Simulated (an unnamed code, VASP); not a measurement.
Two plane-wave programs on MoSe2

The input INCAR:

```
SYSTEM = MoSe2
PREC = Accurate
ENCUT = 400
EDIFF = 1E-6
ISMEAR = 0
SIGMA = 0.02
LREAL = .FALSE.
LASPH = .TRUE.
NELM = 120
ALGO = Normal
ISIF = 2
LWAVE = .FALSE.
LCHARG = .FALSE.
LDIPOL = .TRUE.
IDIPOL = 3
DIPOL = 0.5 0.5 0.500
GGA = PE
IVDW = 12
NBANDS = 20
GGA_COMPAT = .FALSE.
NELMDL = -8
```

The input KPOINTS:

```
regular mesh
0
G
  9 9 1
  0 0 0
```

The input POSCAR:

```
MoSe2
1.0
    3.3260000000      0.0000000000      0.0000000000
   -1.6630000000      2.8804004930      0.0000000000
    0.0000000000      0.0000000000     32.6832869434
Se Mo
2 1
Direct
    0.3333333333      0.6666666667      0.4469645365
    0.3333333333      0.6666666667      0.5530126218
    0.0000000000      0.0000000000      0.4999876162
```

Input for the unnamed code:

```yaml
crystal:
  lattice:
    - [3.326, 0.0, 0.0]
    - [-1.663, 2.880400493, 0.0]
    - [0.0, 0.0, 32.6832869434]
  atoms:
    - { symbol: Se, position: [0.3333333333, 0.6666666667, 0.4469645365] }
    - { symbol: Mo, position: [0.0, 0.0, 0.4999876162] }
    - { symbol: Se, position: [0.3333333333, 0.6666666667, 0.5530126218] }
  periodic: [true, true, false]
basis:
  ecutwfc: 420
kpoints:
  mp_grid: { grid: [9, 9, 1] }
hamiltonian:
  xc: pbe
  pseudopotentials: { kind: paw, paw: { folder: soft_1 } }
  dispersion: d3bj
scf:
  occupations: { method: gaussian, width: 0.02 }
output:
  forces: true
  stress: true
  eigenvalues: true
```

Alike in both runs: task single point; functional PBE; dispersion D3(BJ); k mesh 9 × 9 × 1; occupations gaussian, width 0.02 eV; no spin polarisation.

```csv
,VASP,unnamed code
version,VASP 6.6.1,unnamed code
potentials or method,"VASP PAW PBE potentials, release 64 (Se, Mo_sv), cutoff 400 eV","scalar-relativistic, plane waves, PAW"
valence electrons in the cell,26,46
```

|  | VASP | unnamed code | unnamed code less VASP |
| --- | --- | --- | --- |
| gap on the k mesh at the Fermi level (eV) | 1.46 | 1.45 | -0.003 |
| least direct gap on the mesh (eV) | 1.50 | 1.50 | -0.001 |
| rms of the force components (eV/Å) | 0.495 | 0.511 | +0.0153 |

VASP's potentials hold 26 valence electrons a cell and the unnamed code's 46, so a difference there can come from the potentials and not from the codes. The unnamed code's warnings: structure snapped to symmetry.

Run times:

|  | unnamed code | VASP |
| --- | --- | --- |
| wall time | 11 s | not given |
| run on | 2 threads | 1 core |
| processor | Arm Neoverse N1 | Intel Xeon Platinum 8559C (Emerald Rapids) |
| launch command | `dft run input.yaml --threads 2 --pin off --max-ram 6144MiB --backend cpu --events-out ev --progress --plain --runs-dir out` | `mpirun -np 1 vasp_std > vasp.out` |

Each time is that of a single run on a host shared with other jobs, which can slow it. A run may also have computed things that aren't shown. The unnamed code was a development build.
